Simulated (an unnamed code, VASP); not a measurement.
## One calculation of Te2Mo, two programs

INCAR

```
SYSTEM = Te2Mo
ALGO = Normal
EDIFF = 1E-6
ENCUT = 520
GGA = PE
ISIF = 2
ISMEAR = 0
LASPH = .TRUE.
LCHARG = .TRUE.
LELF = .TRUE.
LREAL = .FALSE.
LVHAR = .TRUE.
LWAVE = .FALSE.
NBANDS = 35
NELM = 60
PREC = Accurate
SIGMA = 0.02
```

Contents of KPOINTS:

```
k-points
0
G
  12 12 2
  0 0 0
```

POSCAR

```
Te2Mo
1.0
    3.5566632826      0.0000000000      0.0000000000
   -1.7783316413      3.0801607555      0.0000000000
    0.0000000000      0.0000000000     15.3316117682
Te Mo
4 2
Direct
    0.3333333333      0.6666666667      0.6320701806
    0.6666666667      0.3333333333      0.1320701806
    0.6666666667      0.3333333333      0.3679298194
    0.3333333333      0.6666666667      0.8679298194
    0.3333333333      0.6666666667      0.2500000000
    0.6666666667      0.3333333333      0.7500000000
```

Input for the unnamed code:

```yaml
crystal:
  lattice:
    - [3.5566632826, 0.0, 0.0]
    - [-1.7783316413, 3.0801607555, 0.0]
    - [0.0, 0.0, 15.3316117682]
  atoms:
    - { symbol: Te, position: [0.3333333333, 0.6666666667, 0.6320701806] }
    - { symbol: Te, position: [0.6666666667, 0.3333333333, 0.1320701806] }
    - { symbol: Te, position: [0.6666666667, 0.3333333333, 0.3679298194] }
    - { symbol: Te, position: [0.3333333333, 0.6666666667, 0.8679298194] }
    - { symbol: Mo, position: [0.3333333333, 0.6666666667, 0.25] }
    - { symbol: Mo, position: [0.6666666667, 0.3333333333, 0.75] }
basis:
  ecutwfc: 420
kpoints:
  mp_grid: { grid: [12, 12, 2] }
hamiltonian:
  xc: pbe
scf:
  occupations: { method: gaussian, width: 0.02 }
output:
  forces: true
  stress: true
  eigenvalues: true
```

Alike in both runs: task single point; functional PBE; k mesh 12 × 12 × 2; occupations gaussian, width 0.02 eV; no spin polarisation.

|  | VASP | unnamed code |
| --- | --- | --- |
| version | VASP 6.6.1 | unnamed code |
| potentials or method | VASP PAW PBE potentials, release 64 (Te, Mo_sv) | scalar-relativistic, plane waves, PAW |
| plane-wave cutoff (eV) | 520 | 420 |
| valence electrons in the cell | 52 | 92 |

VASP gave:

```
gap on the k mesh at the Fermi level (eV)                     : 1.02
least direct gap on the mesh (eV)                             : 1.03
pressure (GPa)                                                : 0.0
traceless stress, the component that is largest in VASP (GPa) : 0.06
rms of the force components (eV/Å)                            : 0.006
```

Task: Which values does the unnamed code return?

Result: gap on the k mesh at the Fermi level (eV): 1.02; least direct gap on the mesh (eV): 1.03; pressure (GPa): 0.0; traceless stress, the component that is largest in VASP (GPa): 0.00; rms of the force components (eV/Å): 0.000.

Atom by atom the forces differ by 0.006 eV/Å (rms over components). The functional is the same, so the differences come from potentials, cutoffs and numerics. VASP's potentials hold 52 valence electrons a cell and the unnamed code's 92, so a difference there can come from the potentials and not from the codes.

Spin-orbit coupling is off throughout.

How long it took:

|  | unnamed code | VASP |
| --- | --- | --- |
| wall time | 12 s | not given |
| run on | 1 thread | 1 core |
| processor | Intel Xeon Platinum 8375C (Ice Lake) | Intel Xeon 6975P-C (Granite Rapids) |
| launch command | `dft run input.yaml --threads 1 --pin off --max-ram 2560MiB --backend cpu --events-out ev --progress --plain --runs-dir out` | `mpirun -np 1 vasp_std > vasp.out` |

Each time is that of a single run on a host shared with other jobs, which can slow it. A run may also have computed things that aren't shown. The unnamed code was a development build. These times show the scale of the cost.
